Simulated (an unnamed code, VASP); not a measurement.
# TiSn2Te3 in VASP and in the unnamed code

```
CELL_PARAMETERS angstrom
7.92293 0.00000 0.00000
-3.96147 6.86146 0.00000
0.00000 0.00000 4.04381
ATOMIC_POSITIONS crystal
Ti 0.00000 0.00000 0.00000
Sn 0.33333 0.66667 0.00000
Sn 0.66667 0.33333 0.00000
Te 0.50000 0.00000 0.50000
Te 0.50000 0.50000 0.50000
Te 0.00000 0.50000 0.50000
```

Change from the starting cell: species swapped into the EuB2Rh3 type (P6/mmm, No. 191).

Alike in both runs: functional PBE; k mesh 6 × 6 × 10; occupations gaussian, width 0.1 eV; collinear spin.

The unnamed code relaxed the structure, and its values are those at the end. VASP's run is a single point on that final structure, the one shown.

```csv
,VASP,unnamed code
version,VASP 6.6.1,unnamed code
potentials or method,"VASP PAW PBE potentials, release 64 (Ti_sv, Sn_d, Te)","scalar-relativistic, plane waves, PAW"
plane-wave cutoff (eV),520,420
valence electrons in the cell,58,88
```

The unnamed code gave:

* gap on the k mesh at the Fermi level (eV): none
* pressure (GPa): 0.0
* net moment per atom (μB): 0.44
* size of the moment on the site where the two differ most (μB): 2.52

Q: Estimate VASP's values.

A: gap on the k mesh at the Fermi level (eV): none; pressure (GPa): 0.0; net moment per atom (μB): 0.44; size of the moment on the site where the two differ most (μB): 2.02.

Site moments also hang on the region over which each program counts them. A gap of «none» marks a metal or a gap that the smearing closes. VASP's potentials hold 58 valence electrons a cell and the unnamed code's 88, so a difference there can come from the potentials and not from the codes. The unnamed code's warnings: given moment on shells.

Neither program's run includes spin-orbit coupling.

Run times:

- unnamed code: 141 s of wall time on 1 thread of an AMD EPYC 9R45 (Zen 5), started by `dft run input.yaml --threads 1 --pin off --max-ram 2560MiB --backend cpu --events-out ev --progress --plain --runs-dir out`.

Each time is that of a single run on a shared host, so it is rough. The unnamed code's time covers its whole relaxation, of 4 steps. The unnamed code was a development build. These times show the scale of the cost.
